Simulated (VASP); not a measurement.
The system is CsPPb.

```
Cs P Pb
1.0
     8.51616    0.05375   -0.07366
     0.02782    4.31913    0.00447
    -0.11570    0.01356   13.16990
Cs P Pb
4 4 4
Cartesian
  2.1058 0.0462 9.0057
  0.0886 2.1817 4.0251
  6.2824 0.0163 8.9274
  4.2229 2.1047 4.0517
  -0.1352 0.0789 11.7195
  2.0592 2.2044 1.5301
  4.1194 0.0649 11.6592
  6.4269 2.1679 1.4992
  2.0463 2.2101 12.0679
  -0.0732 0.0823 1.0336
  6.2214 2.3273 11.9721
  4.2097 -0.0508 1.0692
```

```yaml
Program: VASP 6.6.1
Task: relaxation of cell and atoms
Functional: PBEsol
Potentials_or_basis: VASP PAW PBE potentials, release 64 (Cs_sv, P, Pb_d)
Cutoff: 600 eV
k_mesh: 2 × 4 × 2
Occupations: fermi-dirac, width 0.05 eV
Spin: no spin polarisation
```

At the start: pressure 0.4 GPa; volume 40.36 Å³/atom.

Problem. How do energy, volume and symmetry change on relaxing?

Solution. Over 32 steps the energy falls by 20.4 meV/atom and the volume is 39.86 Å³/atom (-1.2 %); space group P1 (No. 1, to 0.1 Å) before, P2_1 (No. 4, to 0.1 Å).

Step by step:
| step | energy change (eV) | largest force (eV/Å) | pressure (GPa) | volume (Å³) |
| --- | --- | --- | --- | --- |
| 1 | 0.0000 | 1.2165 | 0.41 | 484.36 |
| 2 | -0.1275 | 0.3723 | -0.37 | 491.61 |
| 3 | -0.1294 | 0.3759 | -0.47 | 492.68 |
| 4 | -0.1798 | 0.2332 | -0.12 | 485.87 |
| 5 | -0.1947 | 0.2710 | 0.21 | 479.99 |
| 6 | -0.2176 | 0.2028 | 0.08 | 481.55 |
| 7 | -0.2280 | 0.1394 | -0.06 | 483.42 |
| 8 | -0.2343 | 0.0865 | 0.01 | 482.15 |
| 9 | -0.2357 | 0.1430 | 0.07 | 481.21 |
| 10 | -0.2387 | 0.0811 | -0.06 | 482.28 |
| 11 | -0.2387 | 0.0788 | -0.05 | 482.24 |
| 12 | -0.2406 | 0.0374 | 0.00 | 481.13 |
| 13 | -0.2409 | 0.0431 | 0.03 | 480.51 |
| 14 | -0.2418 | 0.0310 | 0.00 | 480.95 |
| 15 | -0.2422 | 0.0257 | -0.04 | 481.45 |
| 16 | -0.2428 | 0.0252 | 0.03 | 480.27 |
| 17 | -0.2428 | 0.0261 | 0.03 | 480.24 |
| 18 | -0.2432 | 0.0240 | 0.00 | 480.24 |
| 19 | -0.2432 | 0.0265 | 0.00 | 480.24 |
| 20 | -0.2434 | 0.0162 | 0.00 | 480.20 |
| 21 | -0.2435 | 0.0214 | 0.00 | 480.17 |
| 22 | -0.2437 | 0.0193 | -0.01 | 480.00 |
| 23 | -0.2439 | 0.0260 | -0.01 | 479.52 |
| 24 | -0.2440 | 0.0137 | 0.01 | 479.00 |
| 25 | -0.2440 | 0.0191 | 0.02 | 478.76 |
| 26 | -0.2441 | 0.0197 | -0.01 | 479.03 |
| 27 | -0.2441 | 0.0173 | -0.01 | 478.99 |
| 28 | -0.2443 | 0.0108 | 0.00 | 478.82 |
| 29 | -0.2443 | 0.0168 | 0.00 | 478.66 |
| 30 | -0.2444 | 0.0104 | 0.00 | 478.64 |
| 31 | -0.2445 | 0.0152 | -0.01 | 478.61 |
| 32 | -0.2446 | 0.0099 | 0.02 | 478.32 |

Final structure:
```xyz
12
Lattice="8.3180 0.0138 -0.0173 0.0077 4.3774 0.0103 -0.0248 0.0336 13.1365" Properties=species:S:1:pos:R:3 pbc="T T T"
Cs    2.0550    0.0609    8.9810
Cs    0.0200    2.1941    4.1347
Cs    6.2126    0.0622    8.9694
Cs    4.1792    2.1857    4.1261
P    -0.0209    0.0720   11.6225
P     2.0941    2.2242    1.4901
P     4.1390    0.0797   11.6147
P     6.2540    2.2297    1.4832
Pb    2.0058    2.2258   11.9756
Pb    8.2784    4.3815    1.1303
Pb    6.1672    2.2300   11.9681
Pb    4.1181    4.3747    1.1391
```

Caveat: the k points lie up to 0.38 Å⁻¹ apart in the final cell, too coarse for converged energies and pressures of a metal; the PAW data sets were made with another functional, which shifts forces and pressure a little.

The PBEsol cell relaxation behind this (12 atoms in its input) took 40 min of wall time on one NVIDIA H100 GPU, with one MPI rank of AMD EPYC 7R13 (Zen 3). The command was `mpirun -np 1 vasp_std > vasp.out`. The host and GPU were shared with other jobs.
